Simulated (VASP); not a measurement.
# Si12HO24 (a cell with a defect) in VASP: notebook, part 2 of 3

VASP 6.6.1.

## 3. Single point, PBE

INCAR reads:

```
SYSTEM = Si12HO24
PREC = Accurate
ENCUT = 520
EDIFF = 1E-6
ISMEAR = -1
SIGMA = 0.01
LREAL = Auto
LASPH = .True.
NELM = 120
ALGO = Normal
ISIF = 2
LWAVE = .False.
LCHARG = .False.
GGA = PE
NBANDS = 120
NELECT = 192.0
GGA_COMPAT = .False.
```

KPOINTS reads:

```
Automatic mesh
0
Gamma
  1 1 1
  0 0 0
```

POSCAR reads:

```
Si12HO24
1.0
   -2.5104095100      4.3481568300      5.5092742100
    5.0208190300      0.0000000000      5.5092742100
    5.0208190300      8.6963136500      0.0000000000
Si O H
12 24 1
Direct
    0.4018352823      0.9186446623      0.0435687015
    0.9205706362      0.4135853894      0.2910941004
   -0.0000939563     -0.0096704788      0.2659470453
    0.5053297428      0.4950329424      0.0101127397
    0.1013681463      0.5635521843      0.4558959068
    0.5960735053      0.0665087392      0.2037424958
    0.4034017234      0.9420911086      0.5344736490
    0.9096852564      0.4241767620      0.7888416620
    0.0015585345     -0.0019969549      0.7677096141
    0.5025112883      0.5152637602      0.5101731002
    0.0998751499      0.5660420356      0.9548296682
    0.5946713817      0.0616221042      0.7123391761
    0.0793378195      0.4590257034      0.3460325714
    0.5618734002      0.9642257387      0.0970022472
    0.0702114445      0.7987358431      0.3908940006
    0.5717547638      0.3014044480      0.1337114104
    0.1787495279      0.0163745643      0.1183052104
    0.6977436021      0.5029059268      0.3804562886
    0.3245613428      0.4758269487      0.4772397186
    0.8138657791      0.9664084454      0.2288585337
    0.4299377393      0.6840112834      0.0767291248
    0.9398760540      0.1806638320      0.3294672196
    0.4317519048      0.0301039591      0.3603551267
    0.9518659529      0.5137009106      0.1163586018
    0.0691655879      0.4705446416      0.8425048407
    0.5582425327      1.0068457377      0.5837988746
    0.0636605618      0.8031524407      0.8924281134
    0.5430201519      0.3227572659      0.6674486613
    0.1818155975      0.0243143950      0.6215336065
    0.6864976674      0.5264033616      0.8643221321
    0.3314829201      0.4709000259      0.9553504469
    0.8180317985      0.9833714563      0.7194643118
    0.4483378064      0.7015545940      0.5752883499
    0.9316594553      0.1885745373      0.8320599409
    0.4363817398      0.0179775543      0.8664016301
    0.9438210651      0.5139275462      0.6130991853
    0.4781680555      0.3719883895      0.7568192312
```

Potentials or basis: VASP PAW PBE potentials, release 64 (Si, O, H).

Started as:

```
$ cat potpaw_PBE.64/Si/POTCAR potpaw_PBE.64/O/POTCAR potpaw_PBE.64/H/POTCAR > POTCAR
$ mpirun -np 1 vasp_gam > vasp.out
```

OUTCAR:

```text
SYSTEM = Si12HO24
   PREC = Accurate
   ENCUT = 520
   EDIFF = 1E-6
   ISMEAR = -1
   LREAL = Auto
   LASPH = .True.
   NELM = 120
   ISIF = 2
   GGA = PE
   NELECT = 192.0

 ion  position               nearest neighbor table
   1  0.402  0.919  0.044-  17 1.62  21 1.62  14 1.62  35 1.64   3 3.09  12 3.10   4 3.11   6 3.11

   2  0.921  0.414  0.291-  22 1.62  13 1.63  24 1.63  18 1.64   5 3.08   3 3.10  11 3.13
   3  1.000  0.990  0.266-  22 1.62  20 1.63  15 1.63  17 1.63   1 3.09   2 3.10   5 3.11   6 3.12

   4  0.505  0.495  0.010-  16 1.62  21 1.62  30 1.63  31 1.65   8 3.09  11 3.10   1 3.11   6 3.12

   5  0.101  0.564  0.456-  15 1.62  13 1.62  36 1.63  19 1.64   2 3.08  10 3.11   3 3.11   8 3.11
[... 5 lines left out ...]
   8  0.910  0.424  0.789-  36 1.62  25 1.63  34 1.63  30 1.63   4 3.09   9 3.09  11 3.11   5 3.11

   9  0.002  0.998  0.768-  34 1.62  27 1.62  29 1.63  32 1.64   8 3.09   7 3.12  12 3.13  11 3.13

  10  0.503  0.515  0.510-  18 1.59  19 1.60  33 1.61  28 1.78   7 3.10   5 3.11
  11  0.100  0.566  0.955-  24 1.63  25 1.63  27 1.63  31 1.64   4 3.10   8 3.11   9 3.13   2 3.13

  12  0.595  0.062  0.712-  32 1.60  35 1.60  26 1.60  28 1.79   7 3.10   1 3.10   9 3.13
  13  0.079  0.459  0.346-   5 1.62   2 1.63
  14  0.562  0.964  0.097-   1 1.62   6 1.63
  15  0.070  0.799  0.391-   5 1.62   3 1.63
  16  0.572  0.301  0.134-   4 1.62   6 1.63
  17  0.179  0.016  0.118-   1 1.62   3 1.63
  18  0.698  0.503  0.380-  10 1.59   2 1.64
  19  0.325  0.476  0.477-  10 1.60   5 1.64
  20  0.814  0.966  0.229-   6 1.62   3 1.63
  21  0.430  0.684  0.077-   4 1.62   1 1.62
  22  0.940  0.181  0.329-   2 1.62   3 1.62
  23  0.432  0.030  0.360-   7 1.61   6 1.64
  24  0.952  0.514  0.116-   2 1.63  11 1.63
  25  0.069  0.471  0.843-   8 1.63  11 1.63
  26  0.558  0.007  0.584-  12 1.60   7 1.65
  27  0.064  0.803  0.892-   9 1.62  11 1.63
  28  0.543  0.323  0.667-  37 0.99  10 1.78  12 1.79
  29  0.182  0.024  0.622-   7 1.62   9 1.63
  30  0.686  0.526  0.864-   8 1.63   4 1.63
  31  0.331  0.471  0.955-  11 1.64   4 1.65
  32  0.818  0.983  0.719-  12 1.60   9 1.64
  33  0.448  0.702  0.575-  10 1.61   7 1.65
  34  0.932  0.189  0.832-   9 1.62   8 1.63
  35  0.436  0.018  0.866-  12 1.60   1 1.64
  36  0.944  0.514  0.613-   8 1.62   5 1.63
  37  0.478  0.372  0.757-  28 0.99

[... 211 lines left out ...]
   AEXX    =    0.0000 exact exchange contribution
   IVDW    =     0    specifies the selected vdW correction
   LEPSILON=     F    determine dielectric tensor
   LRPA    =     F    only Hartree local field effects (RPA)
 non-spin polarized calculation
  energy-cutoff  :      520.00
  volume of cell :      481.10
 maximum number of plane-waves:      6470
 NGX is ok and might be reduce to    54

 number of electron     191.9999994 magnetization

 Free energy of the ion-electron system (eV)
  ---------------------------------------------------
  ext. energy  EPLUGINS =         0.00000000
  ---------------------------------------------------
  free energy    TOTEN  =      -290.52166854 eV

  energy without entropy =     -290.52166854  energy(sigma->0) =     -290.52166854

 E-fermi :   0.9377     XC(G=0):  -8.8983

 val. band max:        0.6399596707   @ k =   0.0000   0.0000   0.0000
 cond. band min:       6.1429654737   @ k =   0.0000   0.0000   0.0000
 fundamental gap:      5.5030058030
 Fermi energy:         0.9377184739

 k-point     1 :       0.0000    0.0000    0.0000
  band No.  band energies     occupation
      1     -19.8040      2.00000
      2     -18.3999      2.00000
      3     -18.1175      2.00000
      4     -18.0176      2.00000
      5     -17.9420      2.00000
      6     -17.6971      2.00000
[... 100 lines left out ...]
    107       9.8513      0.00000
    108       9.9962      0.00000
 [bands above 108 left out]

------------------------ aborting loop because EDIFF is reached ----------------------------------------

  FORCE on cell =-STRESS in cart. coord.  units (eV):
  Direction    XX          YY          ZZ          XY          YZ          ZX
  --------------------------------------------------------------------------------------
  -------------------------------------------------------------------------------------
  Total       -8.1596670     -8.0130713     -7.9469332     -0.3184910      0.2292988     -0.1595456
  in kB      -27.1737057    -26.6855059    -26.4652497     -1.0606536      0.7636218     -0.5313261
  external PRESSURE =     -26.7748204 kB  Pullay stress =       0.0000000 kB

 VOLUME and BASIS-vectors are now :
 -----------------------------------------------------------------------------
  energy-cutoff  :      520.00
  volume of cell :      481.10
      direct lattice vectors                 reciprocal lattice vectors
    -2.510409510  4.348156830  5.509274210    -0.099585346  0.057495626  0.090756056
     5.020819030  0.000000000  5.509274210     0.099585346 -0.057495626  0.090756056
     5.020819030  8.696313650  0.000000000     0.049792673  0.086243439 -0.045378028

 POSITION                                       TOTAL-FORCE (eV/Angst)
 -----------------------------------------------------------------------------------
      3.82233      2.12613      7.27489        -0.002702     -0.022717     -0.001243
      1.22706      6.53423      7.35023         0.025415     -0.006038     -0.015738
      3.79736      6.66051     10.96475         0.015513      0.015816     -0.006066
      1.26766      2.28520      5.51127         0.010053      0.011508     -0.000753
      4.86399      4.40538      3.66323        -0.028180      0.014283      0.007429
     -0.13951      4.36363      3.65035        -0.006723      0.005044     -0.002082
[... 29 lines left out ...]
      3.28922      9.43558      8.03114        -0.001855      0.014267     -0.000643
      4.46714      8.66069      4.68374         0.049210      0.041246     -0.005420
 -----------------------------------------------------------------------------------
    total drift:                               -0.008664      0.004995      0.030893

  FREE ENERGIE OF THE ION-ELECTRON SYSTEM (eV)
  ---------------------------------------------------
  free  energy   TOTEN  =      -290.5216685434 eV

  energy  without entropy=     -290.5216685434  energy(sigma->0) =     -290.52166854
```

Run time: 2.5 min. Hardware: 1 thread of Intel Xeon (Emerald Rapids), shared host; peak memory 0.51 GiB.

Results:

```
Free energy   : -290.5217 eV
Largest force : 0.064 eV/Å
```

Forces on the atoms (eV/Å):
```
Si  -0.003 -0.023 -0.001
Si   0.025 -0.006 -0.016
Si   0.016  0.016 -0.006
Si   0.010  0.012 -0.001
Si  -0.028  0.014  0.007
Si  -0.007  0.005 -0.002
Si   0.010  0.005  0.005
Si   0.004 -0.017  0.002
Si   0.000 -0.007 -0.009
Si  -0.034  0.019 -0.008
Si   0.002  0.000  0.002
Si  -0.007 -0.040  0.035
O    0.011 -0.002 -0.001
O    0.013 -0.007 -0.001
O   -0.004 -0.015 -0.001
O   -0.012 -0.004 -0.006
O   -0.001  0.011 -0.010
O   -0.024  0.013  0.014
O    0.019 -0.011 -0.012
O    0.011  0.001  0.004
O   -0.003 -0.016  0.010
O   -0.009 -0.015  0.001
O   -0.021 -0.001  0.014
O   -0.016  0.005  0.008
O    0.012 -0.004 -0.004
O    0.003 -0.014 -0.021
O   -0.015 -0.006 -0.007
O   -0.034 -0.028 -0.014
O    0.002  0.017 -0.007
O   -0.003  0.007 -0.004
O    0.005  0.001  0.002
O    0.010  0.022  0.019
O    0.016 -0.008  0.015
O    0.000 -0.007  0.007
O    0.003  0.026 -0.008
O   -0.002  0.014 -0.001
H    0.049  0.041 -0.005
```

Caveat: the k points lie up to 0.92 Å⁻¹ apart, too coarse for converged energies, forces and pressures; the cell carries a net charge on a neutralising background, which shifts energy and pressure; the cell is charged against a uniform background, so pressure and absolute levels hang on convention.

## 4. Single point, PBE

INCAR reads:

```
PREC     = Accurate       # precision mode
ENCUT    = 520            # plane-wave cutoff, eV
EDIFF    = 1E-6           # SCF threshold, eV
ISMEAR   = -1             # smearing method
SIGMA    = 0.01           # smearing width, eV
LREAL    = Auto         
LASPH    = T              # aspherical terms in the spheres
NELM     = 120            # most SCF steps
ALGO     = Normal         # electronic algorithm
ISIF     = 2              # what is computed and relaxed
LWAVE    = F              # write WAVECAR
LCHARG   = F              # write CHGCAR
GGA      = PE             # functional
NBANDS   = 120            # bands
NELECT   = 192.0        
GGA_COMPAT= F
```

KPOINTS reads:

```
regular mesh
0
Gamma
  1 1 1
```

POSCAR reads:

```
Si12HO24
1.0
   -2.5104095100      4.3481568300      5.5092742100
    5.0208190300      0.0000000000      5.5092742100
    5.0208190300      8.6963136500      0.0000000000
Si O H
12 24 1
Direct
    0.3999008597      0.9249610111      0.0336127999
    0.8922754731      0.4192165136      0.2884171572
   -0.0043688950     -0.0043249804      0.2549301575
    0.4919197874      0.4987693179      0.0124974126
    0.0865079554      0.5671893210      0.4485730087
    0.5900400791      0.0668356761      0.1997124476
    0.4108721569      0.9143520469      0.5358919632
    0.8937658009      0.4427967588      0.7793211398
   -0.0072167256      0.0159641423      0.7549794498
    0.4903222356      0.4910283539      0.5107662741
    0.0850909491      0.5622805670      0.9571486445
    0.5917238425      0.0642663206      0.7006579158
    0.0522380969      0.4648937047      0.3418726198
    0.5592352705      0.9713533805      0.0874175250
    0.0622874851      0.8020582367      0.3784550783
    0.5540597496      0.3039021375      0.1372163986
    0.1766280491      0.0271240618      0.1089945718
    0.6691714003      0.5169945523      0.3631071843
    0.3042964492      0.4670349171      0.4736909296
    0.8215374013      0.9715679447      0.2004519395
    0.4219793907      0.6893122457      0.0768950622
    0.9204102489      0.1845793509      0.3216286282
    0.4418707030      0.0146120732      0.3611853224
    0.9269052523      0.5184605567      0.1112398028
    0.0487401527      0.5073159426      0.8286710312
    0.5697145922      0.9599010250      0.5906861699
    0.0333924082      0.8233749805      0.9122756624
    0.5606478066      0.2994667857      0.6357337631
    0.1880957250      0.0036255012      0.6253598989
    0.6722184213      0.5251679541      0.8663655189
    0.3084891803      0.4840647188      0.9642003214
    0.8148893882      0.9763798373      0.7220914563
    0.4302754993      0.6814210589      0.5742192000
    0.9384496245      0.2022860646      0.8201026401
    0.4341592192      0.0146088332      0.8578629679
    0.9221890276      0.5309165183      0.6051945025
    0.9682698363     -0.1276114031      1.0017052768
```

Potentials or basis: VASP PAW PBE potentials, release 64 (Si, O, H).

Started as:

```
$ cat potpaw_PBE.64/Si/POTCAR potpaw_PBE.64/O/POTCAR potpaw_PBE.64/H/POTCAR > POTCAR
$ mpirun -np 1 vasp_gam > vasp.out
```

OUTCAR:

```text
PREC = Accurate
   ENCUT = 520
   EDIFF = 1E-6
   ISMEAR = -1
   LREAL = Auto
   LASPH = T
   NELM = 120
   ISIF = 2
   GGA = PE
   NELECT = 192.0

 ion  position               nearest neighbor table
   1  0.400  0.925  0.034-  35 1.62  14 1.63  21 1.63  17 1.63   3 3.09   4 3.09   6 3.11  12 3.11

   2  0.892  0.419  0.288-  18 1.62  22 1.62  13 1.62  24 1.64  10 3.09  11 3.10   3 3.11   5 3.11

[... 400 lines left out ...]
  Total       -8.1730241     -8.0306826     -7.9646912     -0.3026701      0.2245405     -0.1697011
  in kB      -27.2181882    -26.7441560    -26.5243883     -1.0079660      0.7477753     -0.5651465
  external PRESSURE =     -26.8289108 kB  Pullay stress =       0.0000000 kB

 VOLUME and BASIS-vectors are now :
 -----------------------------------------------------------------------------
  energy-cutoff  :      520.00
  volume of cell :      481.10
      direct lattice vectors                 reciprocal lattice vectors
    -2.510409510  4.348156830  5.509274210    -0.099585346  0.057495626  0.090756056
     5.020819030  0.000000000  5.509274210     0.099585346 -0.057495626  0.090756056
     5.020819030  8.696313650  0.000000000     0.049792673  0.086243439 -0.045378028

 POSITION                                       TOTAL-FORCE (eV/Angst)
 -----------------------------------------------------------------------------------
      3.80891      2.03114      7.29903         0.003599     -0.009873     -0.002670
      1.31292      6.38792      7.22537         0.000500     -0.021532      0.000411
      3.77962      6.54611     10.97065         0.013991      0.016447      0.003406
      1.33206      2.24763      5.45798         0.001182     -0.000154     -0.008270
      4.88279      4.27708      3.60140        -0.010772      0.005149     -0.002316
     -0.14295      4.30235      3.61891         0.002101     -0.000101     -0.004370
[... 29 lines left out ...]
      3.38914      9.27278      8.00556        -0.019513     -0.001807      0.011135
      1.95791      4.22502     10.14069         0.055498      0.041698     -0.000177
 -----------------------------------------------------------------------------------
    total drift:                               -0.008254     -0.011545      0.010223

  FREE ENERGIE OF THE ION-ELECTRON SYSTEM (eV)
  ---------------------------------------------------
  free  energy   TOTEN  =      -290.5225871280 eV

  energy  without entropy=     -290.5225871280  energy(sigma->0) =     -290.52258713
```

OSZICAR:

```text
N       E                     dE             d eps       ncg     rms          rms(c)
DAV:   1     0.174369764712E+04    0.17437E+04   -0.11570E+05   248   0.157E+03
DAV:   2    -0.189104737552E+03   -0.19328E+04   -0.18755E+04   312   0.378E+02
DAV:   3    -0.324686251325E+03   -0.13558E+03   -0.13491E+03   280   0.109E+02
DAV:   4    -0.327262410615E+03   -0.25762E+01   -0.25666E+01   288   0.162E+01
DAV:   5    -0.327320703406E+03   -0.58293E-01   -0.58182E-01   288   0.236E+00    0.493E+01
DAV:   6    -0.290391561417E+03    0.36929E+02   -0.16093E+02   272   0.353E+01    0.226E+01
DAV:   7    -0.290497656761E+03   -0.10610E+00   -0.48226E+00   312   0.615E+00    0.863E+00
DAV:   8    -0.290481627091E+03    0.16030E-01   -0.26879E-01   288   0.217E+00    0.339E+00
DAV:   9    -0.290515480264E+03   -0.33853E-01   -0.10774E-01   288   0.146E+00    0.539E-01
DAV:  10    -0.290521499339E+03   -0.60191E-02   -0.22765E-02   296   0.541E-01    0.331E-01
DAV:  11    -0.290522176853E+03   -0.67751E-03   -0.18519E-03   288   0.153E-01    0.189E-01
DAV:  12    -0.290522560788E+03   -0.38394E-03   -0.14981E-03   288   0.144E-01    0.496E-02
DAV:  13    -0.290522590151E+03   -0.29363E-04   -0.25862E-04   304   0.788E-02    0.476E-02
DAV:  14    -0.290522588044E+03    0.21071E-05   -0.18681E-04   288   0.574E-02    0.270E-02
DAV:  15    -0.290522587679E+03    0.36486E-06   -0.17694E-05   304   0.205E-02    0.124E-02
DAV:  16    -0.290522587128E+03    0.55101E-06   -0.53944E-06   272   0.130E-02
   1 F= -.29052259E+03 E0= -.29052259E+03  d E =-.963571E-13
```

Wall time 2.9 min (1 thread of Intel Xeon 8481C, shared host); peak memory 0.51 GiB.

Results:

| Item | Value |
| --- | --- |
| Free energy | -290.5226 eV |
| Largest force | 0.069 eV/Å |

Forces in eV/Å, atoms in the order of the input:
```
Si   0.004 -0.010 -0.003
Si   0.001 -0.022  0.000
Si   0.014  0.016  0.003
Si   0.001  0.000 -0.008
Si  -0.011  0.005 -0.002
Si   0.002  0.000 -0.004
Si   0.025 -0.013 -0.013
Si   0.010  0.002  0.006
Si  -0.029  0.030 -0.009
Si   0.009  0.012 -0.006
Si  -0.017 -0.034  0.037
Si  -0.024  0.014  0.003
O    0.012 -0.011 -0.007
O    0.004 -0.006  0.001
O   -0.014 -0.009 -0.008
O   -0.010 -0.011 -0.003
O    0.000  0.011 -0.007
O    0.003  0.012 -0.004
O    0.010  0.007  0.010
O   -0.003  0.000  0.005
O    0.004 -0.012  0.011
O   -0.003 -0.012  0.007
O   -0.009  0.013 -0.001
O    0.010  0.026 -0.007
O    0.006 -0.023 -0.022
O    0.013 -0.005 -0.004
O   -0.032 -0.032 -0.016
O   -0.009 -0.009 -0.006
O   -0.030  0.009  0.017
O    0.003  0.013 -0.006
O    0.004  0.022  0.024
O    0.024 -0.020 -0.017
O   -0.009 -0.012  0.006
O    0.014 -0.003  0.008
O   -0.006  0.010  0.006
O   -0.020 -0.002  0.011
H    0.055  0.042  0.000
```

Caveat: the k points lie up to 0.92 Å⁻¹ apart, too coarse for converged energies, forces and pressures; the cell carries a net charge on a neutralising background, which shifts energy and pressure; the cell is charged against a uniform background, so pressure and absolute levels hang on convention.

[end of part 2 of 3]
